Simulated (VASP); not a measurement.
# Zn in VASP: a series of runs, part 2 of 2

VASP 6.6.1. The steps go on from the part before.

### 4 Single point, LDA (12.96 Å³/atom)

This run uses another cell than the first one, of 12.96 Å³/atom.

The input, INCAR:

```
SYSTEM = Zn
PREC = Accurate
ENCUT = 520
EDIFF = 1E-7
ISMEAR = -1
SIGMA = 0.1
LREAL = .False.
LASPH = .True.
NELM = 60
ALGO = Normal
ISIF = 2
LWAVE = .False.
LCHARG = .True.
GGA = CA
LELF = .True.
LVHAR = .True.
NBANDS = 19
```

The input, KPOINTS:

```
Automatic mesh
0
Gamma
  17 17 9
  0 0 0
```

The input, POSCAR:

```
Zn
1.0
   -1.8815392566      1.5747519785      1.2629738429
    1.5747519785     -1.8815392566      1.2629738429
    3.1903590831      3.1903590831     -1.8248553045
Zn
2
Direct
    0.9505988317      0.0494011683      1.0000000000
    0.7994011683      0.2005988317      0.5000000000
```

Potentials or basis: VASP PAW LDA potentials, release 64 (Zn).

Run with:

```console
$ cat potpaw_LDA.64/Zn/POTCAR > POTCAR
$ mpirun -np 1 vasp_std > vasp.out
```

OUTCAR:

```text
SYSTEM = Zn
   PREC = Accurate
   ENCUT = 520
   EDIFF = 1E-7
   ISMEAR = -1
   LREAL = .False.
   LASPH = .True.
   NELM = 60
   ISIF = 2
   GGA = CA

 ion  position               nearest neighbor table
   1  0.951  0.049  0.000-   2 2.54   2 2.54   2 2.54   2 2.54   2 2.68   2 2.68
   2  0.799  0.201  0.500-   1 2.54   1 2.54   1 2.54   1 2.54   1 2.68   1 2.68

  Warning from LATTYP: Got some problem with cell dimensions!
  Tried to take original basis but could not verify dimensions!
  LATTYP: Found a base centered monoclinic cell.
 ALAT       =     2.5629374903
 B/A-ratio  =     1.9071608100
 C/A-ratio  =     1.6144809770
 COS(beta)  =    -0.0001543040

  Lattice vectors:

 A1 = (   1.8815392566,  -1.5747519785,  -1.2629738429)
 A2 = (  -1.5747519785,   1.8815392566,  -1.2629738429)
 A3 = (   2.8835718050,   2.8835718050,   0.7010923813)

Analysis of symmetry for initial positions (statically):
=====================================================================
 Subroutine PRICEL returns:
 Original cell was already a primitive cell.

 Routine SETGRP: Setting up the symmetry group for a
 base centered monoclinic supercell.

 Subroutine GETGRP returns: Found  4 space group operations
 (whereof  2 operations were pure point group operations)
 out of a pool of  4 trial point group operations.

The static configuration has the point symmetry C_2 .
 The point group associated with its full space group is C_2h.

Analysis of symmetry for dynamics (positions and initial velocities):
=====================================================================
 Subroutine PRICEL returns:
 Original cell was already a primitive cell.

 Routine SETGRP: Setting up the symmetry group for a
 base centered monoclinic supercell.

 Subroutine GETGRP returns: Found  4 space group operations
 (whereof  2 operations were pure point group operations)
 out of a pool of  4 trial point group operations.

The dynamic configuration has the point symmetry C_2 .
 The point group associated with its full space group is C_2h.

 Subroutine INISYM returns: Found  4 space group operations
 (whereof  2 operations are pure point group operations),
 and found     1 'primitive' translations

----------------------------------------------------------------------------------------

                                     Primitive cell

  volume of cell :      25.9182

  direct lattice vectors                    reciprocal lattice vectors
    -1.881539257  1.574751978  1.262973843    -0.022987859  0.266339611  0.425447141
     1.574751978 -1.881539257  1.262973843     0.266339611 -0.022987859  0.425447141
     3.190359083  3.190359083 -1.824855304     0.168422612  0.168422612  0.040911310

  length of vectors
     2.759553713  2.759553713  4.866916790     0.502464427  0.502464427  0.241673515

  position of ions in fractional coordinates (direct lattice)
     0.950598832  0.049401168  1.000000000
     0.799401168  0.200598832  0.500000000

  ion indices of the primitive-cell ions
   primitive index   ion index
                 1           1
                 2           2

----------------------------------------------------------------------------------------

 KPOINTS: Automatic mesh

Automatic generation of k-mesh.
 Grid dimensions read from file:
 generate k-points for:   17   17    9

 Generating k-lattice:

  Cartesian coordinates                     Fractional coordinates (reciprocal lattice)
    -0.001352227  0.015667036  0.025026302     0.058823529 -0.000000000  0.000000000
     0.015667036 -0.001352227  0.025026302    -0.000000000  0.058823529  0.000000000
     0.018713624  0.018713624  0.004545701     0.000000000  0.000000000  0.111111111

  Length of vectors
     0.029556731  0.029556731  0.026852613

  Shift w.r.t. Gamma in fractional coordinates (k-lattice)
     0.000000000  0.000000000  0.000000000

 Subroutine IBZKPT returns following result:
 ===========================================

 Found    693 irreducible k-points:

 Following reciprocal coordinates:
            Coordinates               Weight
  0.000000  0.000000  0.000000      1.000000
  0.058824  0.000000  0.000000      4.000000
  0.117647  0.000000 -0.000000      4.000000
  0.176471  0.000000 -0.000000      4.000000
  0.235294  0.000000 -0.000000      4.000000
  0.294118  0.000000 -0.000000      4.000000
[... 16 lines left out ...]
 -0.176471  0.058824  0.000000      4.000000
 -0.117647  0.058824 -0.000000      4.000000
 [... further k-points ...]
   k-points           NKPTS =    693   k-points in BZ     NKDIM =    693   number of bands    NBANDS=     19
   number of dos      NEDOS =    301   number of ions     NIONS =      2
   total plane-waves  NPLWV =  20736
   dimension x,y,z NGX =    24 NGY =   24 NGZ =   36
   dimension x,y,z NGXF=    48 NGYF=   48 NGZF=   72
   ions per type =               2
   NGX,Y,Z   is equivalent  to a cutoff of  14.46, 14.46, 12.30 a.u.
   NGXF,Y,Z  is equivalent  to a cutoff of  28.92, 28.92, 24.59 a.u.
 SYSTEM =  Zn
   PREC   = accura    normal or accurate (medium, high low for compatibility)
   ISTART =      0    job   : 0-new  1-cont  2-samecut
   ICHARG =      2    charge: 1-file 2-atom 10-const
   ISPIN  =      1    spin polarized calculation?
   LNONCOLLINEAR =      F non collinear calculations
   LSORBIT =      F    spin-orbit coupling
   LASPH  =      T    aspherical Exc in radial PAW
   ENCUT  =  520.0 eV  38.22 Ry    6.18 a.u.   5.13  5.13  9.05*2*pi/ulx,y,z
   NELM   =     60;   NELMIN=  2; NELMDL= -5     # of ELM steps
   EDIFF  = 0.1E-06   stopping-criterion for ELM
   LREAL  =      F    real-space projection
   EDIFFG = 0.1E-05   stopping-criterion for IOM
   NSW    =      0    number of steps for IOM
   IBRION =     -1    ionic relax: 0-MD 1-quasi-New 2-CG
   NFREE  =      0    steps in history (QN), initial steepest desc. (CG)
   ISIF   =      2    stress and relaxation
   ISYM   =      2    0-nonsym 1-usesym 2-fastsym
   POTIM  = 0.5000    time-step for ionic-motion
   TEBEG  =    0.0;   TEEND  =   0.0 temperature during run
   PSTRESS=    0.0 pullay stress
   NELECT =      24.0000    total number of electrons
   NUPDOWN=      -1.0000    fix difference up-down
   EMIN   =  10.00;   EMAX   =-10.00  energy-range for DOS
   EFERMI =   0.00;   METHOD = LEGACY
   ISMEAR =    -1;   SIGMA  =   0.10  broadening in eV -4-tet -1-fermi 0-gaus
   EFERMI_NEDOS =   21; number of points for ismear=-14 and -15
   IALGO  =     38    algorithm
   IMIX   =      4    mixing-type and parameters
     AMIX     =   0.40;   BMIX     =  1.00
     AMIX_MAG =   1.60;   BMIX_MAG =  1.00
  volume/ion in A,a.u.               =      12.96        87.45
  Fermi-wavevector in a.u.,A,eV,Ry     =   1.595673  3.015384 34.642765  2.546171
  Thomas-Fermi vector in A             =   2.693555
   LORBIT       =      0    0 simple, 1 ext, 2 COOP (PROOUT), +10 PAW based schemes
   GGA     = CA    functional components
   LHFCALC =     F    Hartree Fock is set to
   AEXX    =    0.0000 exact exchange contribution
   IVDW    =     0    specifies the selected vdW correction
   LEPSILON=     F    determine dielectric tensor
   LRPA    =     F    only Hartree local field effects (RPA)
 non-spin polarized calculation
  energy-cutoff  :      520.00
  volume of cell :       25.92
 maximum number of plane-waves:       712
 NGX is ok and might be reduce to    24

 number of electron      24.0000001 magnetization

 Free energy of the ion-electron system (eV)
  ---------------------------------------------------
  ext. energy  EPLUGINS =         0.00000000
  ---------------------------------------------------
  free energy    TOTEN  =        -3.70698123 eV

  energy without entropy =       -3.69504698  energy(sigma->0) =       -3.70101411

 E-fermi :   4.2363     XC(G=0): -12.7693

 val. band max:        4.2269270649   @ k =  -0.0588   0.0000   0.1111
 cond. band min:       4.2403145994   @ k =  -0.1765   0.0588   0.1111
 fundamental gap:      0.0133875345
 Fermi energy:         4.2363220552

 k-point     1 :       0.0000    0.0000    0.0000
  band No.  band energies     occupation
      1      -7.6217      2.00000
      2      -5.1067      2.00000
      3      -4.2520      2.00000
      4      -4.1182      2.00000
      5      -4.0135      2.00000
      6      -3.8895      2.00000
[... 11 lines left out ...]
     18      23.4063      0.00000
     19      24.7511      0.00000
[... 489 lines left out ...]
      3      -4.2881      2.00000
      4      -4.1092      2.00000
      5      -3.9861      2.00000
      6      -3.9440      2.00000
[... 11 lines left out ...]
     18      23.6390      0.00000
     19      24.3570      0.00000

 [... further k-points ...]

------------------------ aborting loop because EDIFF is reached ----------------------------------------

  FORCE on cell =-STRESS in cart. coord.  units (eV):
  Direction    XX          YY          ZZ          XY          YZ          ZX
  --------------------------------------------------------------------------------------
  -------------------------------------------------------------------------------------
  Total        0.7102984      0.7102984      1.2466373      0.1745341     -0.0157722     -0.0157722
  in kB       43.9083499     43.9083499     77.0630895     10.7891358     -0.9749860     -0.9749853
  external PRESSURE =      54.9599298 kB  Pullay stress =       0.0000000 kB

 VOLUME and BASIS-vectors are now :
 -----------------------------------------------------------------------------
  energy-cutoff  :      520.00
  volume of cell :       25.92
      direct lattice vectors                 reciprocal lattice vectors
    -1.881539257  1.574751978  1.262973843    -0.022987859  0.266339611  0.425447141
     1.574751978 -1.881539257  1.262973843     0.266339611 -0.022987859  0.425447141
     3.190359083  3.190359083 -1.824855304     0.168422612  0.168422612  0.040911310

 POSITION                                       TOTAL-FORCE (eV/Angst)
 -----------------------------------------------------------------------------------
     -1.71079      1.40401      1.26297        -0.026613      0.026613      0.000000
      0.40697      2.47660      0.35055         0.026613     -0.026613     -0.000000
 -----------------------------------------------------------------------------------
    total drift:                                0.000000      0.000000     -0.000000

  FREE ENERGIE OF THE ION-ELECTRON SYSTEM (eV)
  ---------------------------------------------------
  free  energy   TOTEN  =        -3.7069812325 eV

  energy  without entropy=       -3.6950469792  energy(sigma->0) =       -3.70101411
```

OSZICAR:

```text
N       E                     dE             d eps       ncg     rms          rms(c)
DAV:   1     0.110373818487E+03    0.11037E+03   -0.11713E+04 27478   0.208E+03
DAV:   2     0.968933937379E+00   -0.10940E+03   -0.10565E+03 26505   0.299E+02
DAV:   3    -0.403726046533E+01   -0.50062E+01   -0.49850E+01 28920   0.709E+01
DAV:   4    -0.406440298587E+01   -0.27143E-01   -0.27137E-01 28869   0.535E+00
DAV:   5    -0.406443464754E+01   -0.31662E-04   -0.31662E-04 28497   0.165E-01    0.581E+00
DAV:   6    -0.374367589215E+01    0.32076E+00   -0.10727E+00 29379   0.237E+01    0.402E+00
DAV:   7    -0.371803188489E+01    0.25644E-01   -0.47570E-02 33303   0.384E+00    0.199E+00
DAV:   8    -0.370702156285E+01    0.11010E-01   -0.29866E-03 37520   0.780E-01    0.559E-02
DAV:   9    -0.370697830883E+01    0.43254E-04   -0.25962E-04 34465   0.191E-01    0.305E-02
DAV:  10    -0.370698121891E+01   -0.29101E-05   -0.22478E-05 27937   0.393E-02    0.229E-03
DAV:  11    -0.370698123249E+01   -0.13576E-07   -0.53275E-07 28618   0.867E-03
   1 F= -.37069812E+01 E0= -.37010141E+01  d E =-.119343E-01
```

Wall time 2.6 min (1 thread of Intel Xeon Platinum 8488C (Sapphire Rapids), shared host); peak memory 0.36 GiB.

Results:

```
Free energy            : -3.7070 eV
Pressure               : 5.5 GPa
Largest force          : 0.038 eV/Å
Band gap on the k mesh : zero (bands 12 and 13 overlap by 2.48 eV)
```

Forces in eV/Å, atoms in the order of the input:
```
Zn  -0.027  0.027  0.000
Zn   0.027 -0.027  0.000
```

Levels at points of the mesh, in eV from the Fermi level:
| k point | band 8 | band 9 | band 10 | band 11 | band 12 | band 13 | band 14 | band 15 | band 16 | band 17 |
| --- | --- | --- | --- | --- | --- | --- | --- | --- | --- | --- |
| (0.00, 0.00, 0.00) | -8.10 | -7.98 | -7.63 | -7.42 | -3.26 | -0.39 | 13.63 | 15.08 | 16.54 | 18.65 |

Caveat: the cell stands under pressure.

### 5 The runs side by side

| cell | gap on the mesh (eV) | pressure (GPa) | largest force (eV/Å) |
| --- | --- | --- | --- |
| a = 2.681, b = 2.681, c = 4.728 Å, angles 104.2, 104.2, 124.7°, 2 atoms | none | 19.5 | 0.12 |
| a = 2.721, b = 2.721, c = 4.798 Å, angles 104.2, 104.2, 124.7°, 2 atoms | none | 11.6 | 0.08 |
| a = 2.760, b = 2.760, c = 4.867 Å, angles 104.2, 104.2, 124.7°, 2 atoms | none | 5.5 | 0.04 |

Alike in all rows: task single point; level LDA; potentials or basis VASP PAW LDA potentials, release 64 (Zn); no spin polarisation; k mesh 17 × 17 × 9; cutoff (eV) 520; smearing fermi-dirac 0.1 eV.

Caveats: the cell stands under pressure (at least some runs); the stress differs along the axes, from 17 to 24 GPa (at least some runs).

Total energies depend on the potentials used, so only differences within one code and one set of settings carry meaning.

The gap in the log of VASP goes by the Fermi energy; the results here count the filled bands.